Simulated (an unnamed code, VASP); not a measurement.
# Sc4GeSe in VASP and in the unnamed code

File INCAR:

```
  PREC = Accurate
  ENCUT = 600
  EDIFF = 1E-6
  ISMEAR = 0
  SIGMA = 0.1
  LREAL = F
  LASPH = T
  NELM = 80
  ALGO = Normal
  ISIF = 3
  LWAVE = F
  LCHARG = F
  GGA = PE
  IBRION = 2
  NSW = 90
  EDIFFG = -0.04
```

Contents of KPOINTS:

```
regular mesh
0
Gamma
  4 4 4
```

POSCAR

```
Sc4GeSe
1.0
   -3.3813124600      3.3813124600      2.8737334500
    3.3813124600     -3.3813124600      2.8737334500
    3.3813124600      3.3813124600     -2.8737334500
Sc Ge Se
4 1 1
Direct
    0.0000000000      0.3315103800      0.3315103800
    0.0000000000      0.6684896200      0.6684896200
    0.3315103800      0.0000000000      0.3315103800
    0.6684896200      0.0000000000      0.6684896200
    0.5000000000      0.5000000000      0.0000000000
    0.0000000000      0.0000000000      0.0000000000
```

Input for the unnamed code:

```yaml
crystal:
  lattice:
    - [-3.38131246, 3.38131246, 2.87373345]
    - [3.38131246, -3.38131246, 2.87373345]
    - [3.38131246, 3.38131246, -2.87373345]
  atoms:
    - { symbol: Sc, position: [0.0, 0.33151038, 0.33151038] }
    - { symbol: Sc, position: [0.0, 0.66848962, 0.66848962] }
    - { symbol: Sc, position: [0.33151038, 0.0, 0.33151038] }
    - { symbol: Sc, position: [0.66848962, 0.0, 0.66848962] }
    - { symbol: Ge, position: [0.5, 0.5, 0.0] }
    - { symbol: Se, position: [0.0, 0.0, 0.0] }
basis:
  ecutwfc: 420
kpoints:
  mp_grid: { grid: [4, 4, 4] }
hamiltonian:
  xc: pbe
scf:
  occupations: { method: gaussian, width: 0.1 }
  lower_state_search: "off"
output:
  forces: true
  stress: true
  eigenvalues: true
relax:
  adjacent_minimum: "off"
  f_tol: 0.04
  max_steps: 70
  cell: { stress_tol: 0.4 }
```

Alike in both runs: task relaxation of cell and atoms; functional PBE; k mesh 4 × 4 × 4; occupations gaussian, width 0.1 eV; no spin polarisation.

|  | VASP | unnamed code |
| --- | --- | --- |
| version | VASP 6.6.1 | unnamed code |
| potentials or method | VASP PAW PBE potentials, release 64 (Sc_sv, Ge_d, Se) | scalar-relativistic, plane waves, PAW |
| plane-wave cutoff (eV) | 600 | 420 |
| valence electrons in the cell | 64 | 74 |

The unnamed code gave:

```
gap on the k mesh at the Fermi level, each at its own relaxed structure (eV)  : none
relaxed volume (Å³/atom)                                                      : 28.33
relaxed length of the cell vector where the two differ most in proportion (Å) : 6.243
```

Task: What did VASP give for the same quantities?

Result: gap on the k mesh at the Fermi level, each at its own relaxed structure (eV): none; relaxed volume (Å³/atom): 28.42; relaxed length of the cell vector where the two differ most in proportion (Å): 6.251.

A gap of «none» marks a metal or a gap that the smearing closes. VASP's potentials hold 64 valence electrons a cell and the unnamed code's 74, so a difference there can come from the potentials and not from the codes.

Noted on VASP's run: the volume moved by over 15 %.

Cost of the runs:

|  | VASP | unnamed code |
| --- | --- | --- |
| wall time | not given | 193 s |
| run on | 1 core | 1 thread |
| processor | Intel Xeon 8259CL | Intel Xeon at 2.5 GHz (Skylake/Cascade Lake) |
| launch command | `mpirun -np 1 vasp_std > vasp.out` | `dft run input.yaml --threads 1 --pin off --max-ram 2560MiB --backend cpu --events-out ev --progress --plain --runs-dir out` |

Each time is that of a single run on a host shared with other jobs, which can slow it. The unnamed code's time covers its whole relaxation, of 11 steps. The unnamed code was a development build. These times show the scale of the cost.
